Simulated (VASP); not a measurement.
# Li3GeN (R3m) in VASP: a series of runs

Li3GeN is run at these levels: PBE; tasks: relaxation of cell and atoms, single point.

Everything below comes from runs of VASP 6.6.1. Logs are shortened: lines on timing, memory, paths and dates and some standing lists are left out, and cuts for length are marked.

### 1 The cell of the first run

Symmetry: R3m, No. 160, trigonal system. The conventional cell has a = 3.687 Å, b = 3.687 Å, c = 16.024 Å, α = 90.00°, β = 90.00°, γ = 120.00°. Within 2.9 Å of Li (site symmetry 3m) lie 3 N at 2.18 Å and 3 Li at 2.27 Å and 3 Ge at 2.58 Å. Li (site symmetry 3m) has 3 N at 2.16 Å and 6 Li at 2.27 to 2.65 Å within 2.9 Å. Within 2.5 Å of Li (site symmetry 3m) lie 1 N at 1.92 Å. Within 2.7 Å of Ge (site symmetry 3m) lie 1 N at 1.91 Å and 6 Li at 2.58 to 2.61 Å. Within 2.5 Å of N (site symmetry 3m) lie 1 Ge at 1.91 Å and 7 Li at 1.92 to 2.18 Å.

### 2 Relaxation of cell and atoms, PBE

The input, INCAR:

```
PREC = Accurate
ENCUT = 600
EDIFF = 1E-6
ISMEAR = 0
SIGMA = 0.1
LREAL = F
LASPH = T
NELM = 80
ALGO = Normal
ISIF = 3
LWAVE = F
LCHARG = F
GGA = PE
IBRION = 2
NSW = 100
EDIFFG = -0.01
```

The input, KPOINTS:

```
regular mesh
0
Gamma
  12 12 12
```

The input, POSCAR:

```
Li3GeN
1.0
    1.8433764953      1.0642739158      5.3413004638
   -1.8433764953      1.0642739158      5.3413004638
    0.0000000000     -2.1285478316      5.3413004638
Li Ge N
3 1 1
Direct
    0.3486632859      0.3486632859      0.3486632859
    0.6324429768      0.6324429768      0.6324429768
    0.8674532050      0.8674532050      0.8674532050
    0.1064355760      0.1064355760      0.1064355760
    0.9870049563      0.9870049563      0.9870049563
```

Potentials or basis: VASP PAW PBE potentials, release 64 (Li_sv, Ge_d, N).

Started as:

```console
cat potpaw_PBE.64/Li_sv/POTCAR potpaw_PBE.64/Ge_d/POTCAR potpaw_PBE.64/N/POTCAR > POTCAR
mpirun -np 1 vasp_std > vasp.out
```

OUTCAR:

```text
PREC = Accurate
   ENCUT = 600
   EDIFF = 1E-6
   ISMEAR = 0
   LREAL = F
   LASPH = T
   NELM = 80
   ISIF = 3
   GGA = PE
   IBRION = 2
   NSW = 100
   EDIFFG = -0.01

 ion  position               nearest neighbor table
   1  0.349  0.349  0.349-   5 2.18   5 2.18   5 2.18   2 2.27   2 2.27   2 2.27   4 2.58   4 2.58
                             4 2.58
   2  0.632  0.632  0.632-   5 2.16   5 2.16   5 2.16   1 2.27   1 2.27   1 2.27
   3  0.867  0.867  0.867-   5 1.92   4 2.61   4 2.61   4 2.61
   4  0.106  0.106  0.106-   5 1.91   1 2.58   1 2.58   1 2.58   3 2.61   3 2.61   3 2.61
   5  0.987  0.987  0.987-   4 1.91   3 1.92   2 2.16   2 2.16   2 2.16   1 2.18   1 2.18   1 2.18

  LATTYP: Found a trigonal (rhomboedric) cell.
 ALAT       =     5.7498005631
 COS(alpha) =     0.7944334134

  Lattice vectors:

 A1 = (   1.8433764953,   1.0642739158,   5.3413004638)
 A2 = (  -1.8433764953,   1.0642739158,   5.3413004638)
 A3 = (   0.0000000000,  -2.1285478316,   5.3413004638)

Analysis of symmetry for initial positions (statically):
=====================================================================
 Subroutine PRICEL returns:
 Original cell was already a primitive cell.

 Routine SETGRP: Setting up the symmetry group for a
 trigonal (rhombohedral) supercell.

 Subroutine GETGRP returns: Found  6 space group operations
 (whereof  6 operations were pure point group operations)
 out of a pool of 12 trial point group operations.

The static configuration has the point symmetry C_3v.

Analysis of symmetry for dynamics (positions and initial velocities):
=====================================================================
 Subroutine PRICEL returns:
 Original cell was already a primitive cell.

 Routine SETGRP: Setting up the symmetry group for a
 trigonal (rhombohedral) supercell.

 Subroutine GETGRP returns: Found  6 space group operations
 (whereof  6 operations were pure point group operations)
 out of a pool of 12 trial point group operations.

The dynamic configuration has the point symmetry C_3v.

 Subroutine INISYM returns: Found  6 space group operations
 (whereof  6 operations are pure point group operations),
 and found     1 'primitive' translations

----------------------------------------------------------------------------------------

                                     Primitive cell

  volume of cell :      62.8732

  direct lattice vectors                    reciprocal lattice vectors
     1.843376495  1.064273916  5.341300464     0.271241388  0.156601289  0.062406774
    -1.843376495  1.064273916  5.341300464    -0.271241388  0.156601289  0.062406774
     0.000000000 -2.128547832  5.341300464     0.000000000 -0.313202577  0.062406774

  length of vectors
     5.749800563  5.749800563  5.749800563     0.319359452  0.319359452  0.319359452

  position of ions in fractional coordinates (direct lattice)
     0.348663286  0.348663286  0.348663286
     0.632442977  0.632442977  0.632442977
     0.867453205  0.867453205  0.867453205
     0.106435576  0.106435576  0.106435576
     0.987004956  0.987004956  0.987004956

  ion indices of the primitive-cell ions
   primitive index   ion index
                 1           1
                 2           2
                 3           3
                 4           4
                 5           5

----------------------------------------------------------------------------------------

 KPOINTS: regular mesh

Automatic generation of k-mesh.
 Grid dimensions read from file:
 generate k-points for:   12   12   12

 Generating k-lattice:

  Cartesian coordinates                     Fractional coordinates (reciprocal lattice)
     0.022603449  0.013050107  0.005200565     0.083333333  0.000000000  0.000000000
    -0.022603449  0.013050107  0.005200565     0.000000000  0.083333333  0.000000000
     0.000000000 -0.026100215  0.005200565     0.000000000  0.000000000  0.083333333

  Length of vectors
     0.026613288  0.026613288  0.026613288

  Shift w.r.t. Gamma in fractional coordinates (k-lattice)
     0.000000000  0.000000000  0.000000000

 Subroutine IBZKPT returns following result:
 ===========================================

 Found    189 irreducible k-points:

 Following reciprocal coordinates:
            Coordinates               Weight
  0.000000  0.000000  0.000000      1.000000
  0.083333 -0.000000 -0.000000      6.000000
  0.166667 -0.000000  0.000000      6.000000
  0.250000 -0.000000  0.000000      6.000000
  0.333333  0.000000  0.000000      6.000000
  0.416667 -0.000000 -0.000000      6.000000
[... 16 lines left out ...]
  0.500000  0.166667  0.000000     12.000000
 -0.416667  0.166667  0.000000     12.000000
 [... further k-points ...]
   k-points           NKPTS =    189   k-points in BZ     NKDIM =    189   number of bands    NBANDS=     18
   number of dos      NEDOS =    301   number of ions     NIONS =      5
   total plane-waves  NPLWV = 110592
   dimension x,y,z NGX =    48 NGY =   48 NGZ =   48
   dimension x,y,z NGXF=    96 NGYF=   96 NGZF=   96
   ions per type =               3   1   1
   NGX,Y,Z   is equivalent  to a cutoff of  13.88, 13.88, 13.88 a.u.
   NGXF,Y,Z  is equivalent  to a cutoff of  27.76, 27.76, 27.76 a.u.
 SYSTEM =  unknown system
   PREC   = accura    normal or accurate (medium, high low for compatibility)
   ISTART =      0    job   : 0-new  1-cont  2-samecut
   ICHARG =      2    charge: 1-file 2-atom 10-const
   ISPIN  =      1    spin polarized calculation?
   LNONCOLLINEAR =      F non collinear calculations
   LSORBIT =      F    spin-orbit coupling
   LASPH  =      T    aspherical Exc in radial PAW
   ENCUT  =  600.0 eV  44.10 Ry    6.64 a.u.  11.48 11.48 11.48*2*pi/ulx,y,z
   NELM   =     80;   NELMIN=  2; NELMDL= -5     # of ELM steps
   EDIFF  = 0.1E-05   stopping-criterion for ELM
   LREAL  =      F    real-space projection
   EDIFFG = -.1E-01   stopping-criterion for IOM
   NSW    =    100    number of steps for IOM
   IBRION =      2    ionic relax: 0-MD 1-quasi-New 2-CG
   NFREE  =      1    steps in history (QN), initial steepest desc. (CG)
   ISIF   =      3    stress and relaxation
   ISYM   =      2    0-nonsym 1-usesym 2-fastsym
   POTIM  = 0.5000    time-step for ionic-motion
   TEBEG  =    0.0;   TEEND  =   0.0 temperature during run
   PSTRESS=    0.0 pullay stress
   NELECT =      28.0000    total number of electrons
   NUPDOWN=      -1.0000    fix difference up-down
   EMIN   =  10.00;   EMAX   =-10.00  energy-range for DOS
   EFERMI =   0.00;   METHOD = LEGACY
   ISMEAR =     0;   SIGMA  =   0.10  broadening in eV -4-tet -1-fermi 0-gaus
   EFERMI_NEDOS =   21; number of points for ismear=-14 and -15
   IALGO  =     38    algorithm
   IMIX   =      4    mixing-type and parameters
     AMIX     =   0.40;   BMIX     =  1.00
     AMIX_MAG =   1.60;   BMIX_MAG =  1.00
  volume/ion in A,a.u.               =      12.57        84.86
  Fermi-wavevector in a.u.,A,eV,Ry     =   1.250179  2.362496 21.265199  1.562948
  Thomas-Fermi vector in A             =   2.384185
   LORBIT       =      0    0 simple, 1 ext, 2 COOP (PROOUT), +10 PAW based schemes
   GGA     = PE    functional components
   LHFCALC =     F    Hartree Fock is set to
   AEXX    =    0.0000 exact exchange contribution
   IVDW    =     0    specifies the selected vdW correction
   LEPSILON=     F    determine dielectric tensor
   LRPA    =     F    only Hartree local field effects (RPA)
 conjugate gradient relaxation of ions
 non-spin polarized calculation
 Gauss-broadening in eV      SIGMA  =   0.10
  energy-cutoff  :      600.00
  volume of cell :       62.87
 maximum number of plane-waves:      2133
 NGX is ok and might be reduce to    48

--------------------------------------- Ionic step        1  -------------------------------------------

 number of electron      28.0000003 magnetization

 Free energy of the ion-electron system (eV)
  ---------------------------------------------------
  ext. energy  EPLUGINS =         0.00000000
  ---------------------------------------------------
  free energy    TOTEN  =       -20.24914084 eV

  energy without entropy =      -20.24484248  energy(sigma->0) =      -20.24699166

------------------------ aborting loop because EDIFF is reached ----------------------------------------

  FORCE on cell =-STRESS in cart. coord.  units (eV):
  Direction    XX          YY          ZZ          XY          YZ          ZX
  --------------------------------------------------------------------------------------
  -------------------------------------------------------------------------------------
  Total       -0.0461303     -0.0461303      0.0508374      0.0000000      0.0000000      0.0000000
  in kB       -1.1755239     -1.1755239      1.2954714      0.0000000      0.0000000      0.0000000
  external PRESSURE =      -0.3518588 kB  Pullay stress =       0.0000000 kB
[... 98 lines left out ...]
  FREE ENERGIE OF THE ION-ELECTRON SYSTEM (eV)
  ---------------------------------------------------
  free  energy   TOTEN  =       -20.2498359569 eV

  energy  without entropy=      -20.2455200317  energy(sigma->0) =      -20.24767799

[... ionic steps 4 to 13 ...]

--------------------------------------- Ionic step       14  -------------------------------------------

 number of electron      28.0000000 magnetization

------------------------ aborting loop because EDIFF is reached ----------------------------------------
[... 73 lines left out ...]
--------------------------------------- Ionic step       16  -------------------------------------------

 number of electron      28.0000001 magnetization

 Free energy of the ion-electron system (eV)
  ---------------------------------------------------
  ext. energy  EPLUGINS =         0.00000000
  ---------------------------------------------------
  free energy    TOTEN  =       -20.25422416 eV

  energy without entropy =      -20.24995200  energy(sigma->0) =      -20.25208808

 E-fermi :   4.2236     XC(G=0):  -9.4236

 val. band max:        4.2105564429   @ k =   0.5000   0.5000   0.4167
 cond. band min:       4.2535867494   @ k =   0.5000   0.2500   0.2500
 fundamental gap:      0.0430303065
 Fermi energy:         4.2236324833

 k-point     1 :       0.0000    0.0000    0.0000
  band No.  band energies     occupation
      1     -42.4010      2.00000
      2     -42.1588      2.00000
      3     -42.0050      2.00000
      4     -20.5418      2.00000
      5     -20.5418      2.00000
      6     -20.5389      2.00000
[... 481 lines left out ...]
      5     -20.5310      2.00000
      6     -20.5308      2.00000
[... 10 lines left out ...]
     17       8.5302      0.00000
     18       9.5663      0.00000

 [... further k-points ...]

------------------------ aborting loop because EDIFF is reached ----------------------------------------

  FORCE on cell =-STRESS in cart. coord.  units (eV):
  Direction    XX          YY          ZZ          XY          YZ          ZX
  --------------------------------------------------------------------------------------
  -------------------------------------------------------------------------------------
  Total        0.0179201      0.0179201     -0.0020399      0.0000000      0.0000000      0.0000000
  in kB        0.4538595      0.4538595     -0.0516654      0.0000000      0.0000000      0.0000000
  external PRESSURE =       0.2853512 kB  Pullay stress =       0.0000000 kB
[... 20 lines left out ...]
  FREE ENERGIE OF THE ION-ELECTRON SYSTEM (eV)
  ---------------------------------------------------
  free  energy   TOTEN  =       -20.2542241579 eV

  energy  without entropy=      -20.2499520033  energy(sigma->0) =      -20.25208808

 reached required accuracy - stopping structural energy minimisation
```

It took 1.6 h on 1 thread of Intel Xeon 8259CL, shared host; peak memory 0.54 GiB.

What came out:

```
Free energy                           : -20.2542 eV
Relaxed volume                        : 12.65 Å³/atom
Relaxed cell                          : a = 5.802 Å, b = 5.802 Å, c = 5.802 Å, α = 36.96°, β = 36.96°, γ = 36.96°
Space group after relaxing (to 0.1 Å) : R3m (No. 160)
Energy gained by relaxing             : 1.0 meV/atom
Ionic steps                           : 16
Pressure after relaxing               : 0.0 GPa
Largest force after relaxing          : 0.006 eV/Å
Band gap on the k mesh                : zero (bands 14 and 15 overlap by 3.23 eV)
```

Forces in eV/Å, atoms in the order of the input:
```
Li   0.000  0.000  0.001
Li   0.000  0.000  0.000
Li   0.000  0.000 -0.004
Ge   0.000  0.000 -0.004
N    0.000  0.000  0.006
```

The path:
| step | energy change (eV) | largest force (eV/Å) | pressure (GPa) | volume (Å³) |
| --- | --- | --- | --- | --- |
| 1 | 0.0000 | 0.0861 | -0.04 | 62.87 |
| 2 | -0.0007 | 0.0689 | 0.13 | 62.85 |
| 3 | -0.0007 | 0.0702 | 0.15 | 62.84 |
| 4 | -0.0012 | 0.0700 | 0.10 | 62.89 |
| 5 | -0.0023 | 0.0683 | -0.05 | 63.02 |
| 6 | -0.0023 | 0.0960 | -0.35 | 63.29 |
| 7 | -0.0027 | 0.0676 | -0.16 | 63.15 |
| 8 | -0.0035 | 0.0521 | -0.05 | 63.11 |
| 9 | -0.0044 | 0.0245 | 0.05 | 63.02 |
| 10 | -0.0045 | 0.0261 | 0.20 | 63.01 |
| 11 | -0.0047 | 0.0333 | -0.03 | 63.18 |
| 12 | -0.0047 | 0.0442 | -0.10 | 63.23 |
| 13 | -0.0049 | 0.0299 | -0.02 | 63.29 |
| 14 | -0.0050 | 0.0371 | -0.05 | 63.29 |
| 15 | -0.0051 | 0.0110 | -0.02 | 63.27 |
| 16 | -0.0051 | 0.0064 | 0.03 | 63.26 |

Final structure:
```
CELL_PARAMETERS angstrom
1.83904 1.06177 5.39953
-1.83904 1.06177 5.39953
0.00000 -2.12354 5.39953
ATOMIC_POSITIONS crystal
Li 0.34571 0.34571 0.34571
Li 0.63748 0.63748 0.63748
Li 0.86755 0.86755 0.86755
Ge 0.10473 0.10473 0.10473
N 0.98652 0.98652 0.98652
```

Caveat: the cutoff is under 1.25 times the usual one of these potentials, so pressure, stress and relaxed cells hold a basis-set (Pulay) error.

### 3 Single point, PBE

This run uses another cell than the first one, of 12.80 Å³/atom.

The input, INCAR:

```
PREC     = Accurate       # precision mode
ENCUT    = 750            # plane-wave cutoff, eV
EDIFF    = 1E-6           # SCF threshold, eV
ISMEAR   = 0              # smearing method
SIGMA    = 0.2            # smearing width, eV
LREAL    = F              # projectors in reciprocal space
LASPH    = T              # aspherical terms in the spheres
NELM     = 120            # most SCF steps
ALGO     = Normal         # electronic algorithm
ISIF     = 2              # what is computed and relaxed
LWAVE    = F              # write WAVECAR
LCHARG   = F              # write CHGCAR
GGA      = PE             # functional
NBANDS   = 22             # bands
GGA_COMPAT= F
```

The input, KPOINTS:

```
regular mesh
0
Gamma
  4 4 4
```

The input, POSCAR:

```
Li3GeN
1.0
    3.2043713603      1.8500446662      1.7993543425
   -3.2043713603      1.8500446662      1.7993543425
    0.0000000000     -3.7000893362      1.7993543387
Li Ge N
3 1 1
Direct
    0.9262685168      0.3475305290      0.9262492668
    0.3475305290      0.9262492668      0.9262685168
    0.9262492668      0.9262685168      0.3475305290
    0.4738361058      0.4738361058      0.4738361058
    0.8218766217      0.8218766217      0.8218766217
```

Potentials or basis: VASP PAW PBE potentials, release 64 (Li_sv, Ge_d, N).

Started as:

```console
cat potpaw_PBE.64/Li_sv/POTCAR potpaw_PBE.64/Ge_d/POTCAR potpaw_PBE.64/N/POTCAR > POTCAR
mpirun -np 1 vasp_std > vasp.out
```

Run time: 38 s. Hardware: 1 thread of Intel Xeon 8481C, shared host; peak memory 0.25 GiB.

It converged, with:

- Free energy: -19.7140 eV
- Pressure: 0.3 GPa
- Largest force: 0.025 eV/Å
- Band gap on the k mesh: zero (bands 14 and 15 overlap by 2.06 eV)

Forces in eV/Å, atoms in the order of the input:
```
Li   0.014 -0.008  0.005
Li  -0.015 -0.008  0.005
Li   0.000  0.017  0.005
Ge   0.000  0.000  0.009
N    0.000  0.000 -0.025
```

Stress tensor (GPa, compression positive):
```
0.36 0.00 0.00
0.00 0.36 0.00
0.00 0.00 0.05
```

Levels at points of the mesh, in eV from the Fermi level:
```csv
k point,band 11,band 12,band 13,band 14,band 15,band 16,band 17,band 18
"(0.00, 0.00, 0.00)",-4.36,-2.89,-2.89,0.15,0.15,3.67,5.45,5.45
"(0.50, 0.00, 0.00)",-3.72,-2.98,-2.39,-0.94,1.30,3.03,4.10,5.16
"(0.50, 0.50, 0.00)",-4.63,-4.13,-2.81,0.16,0.58,2.63,4.67,5.19
"(0.50, 0.50, 0.50)",-3.83,-3.83,-2.67,-1.53,-1.53,1.68,5.66,5.66
```

Caveat: the k points lie up to 0.41 Å⁻¹ apart, too coarse for converged energies and pressures of a metal.

The gap in the log of VASP goes by the Fermi energy; the results here count the filled bands.